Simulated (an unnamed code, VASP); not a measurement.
**MgC2 in VASP and in the unnamed code**

```
Mg C
1.0
     5.51954    0.00000    0.00000
    -2.75977    4.78007    0.00000
     0.00000    0.00000    5.27247
Mg C
1 2
Direct
  0.00000 0.00000 0.50000
  0.00000 0.00000 0.11758
  0.00000 0.00000 0.88242
```

Alike in both runs: task relaxation of cell and atoms; functional PBE; k mesh 6 × 6 × 4; occupations gaussian, width 0.02 eV; no spin polarisation.

|  | VASP | unnamed code |
| --- | --- | --- |
| version | VASP 6.6.1 | unnamed code |
| potentials or method | VASP PAW PBE potentials, release 64 (Mg, C), cutoff 600 eV | scalar-relativistic, plane waves, PAW |
| valence electrons in the cell | 10 | 18 |

```tsv
	VASP	unnamed code	unnamed code less VASP
gap on the k mesh at the Fermi level, each at its own relaxed structure (eV)	3.90	3.98	+0.075
relaxed volume (Å³/atom)	64.28	69.48	+5.204
relaxed cell length with the largest relative difference (Å)	6.494	6.752	+0.2583
```

One of these differences is far larger than is usual between the two programs; its cause wasn't traced. VASP's potentials hold 10 valence electrons a cell and the unnamed code's 18, so a difference there can come from the potentials and not from the codes. The unnamed code's warnings: xc potential rough in thin density.

Noted on VASP's run: the volume moved by over 15 %.

Run times:

|  | VASP | unnamed code |
| --- | --- | --- |
| wall time | not given | 48 s |
| run on | 1 core | 1 thread |
| processor | Intel Xeon 6975P-C | Arm Neoverse V1 |
| launch command | `mpirun -np 1 vasp_std > vasp.out` | `dft run input.yaml --threads 1 --pin off --max-ram 2048MiB --backend cpu --events-out ev --progress --plain --runs-dir out` |

Each time is that of a single run on a host shared with other jobs, which can slow it. The unnamed code's time covers its whole relaxation, of 17 steps. The unnamed code was a development build.
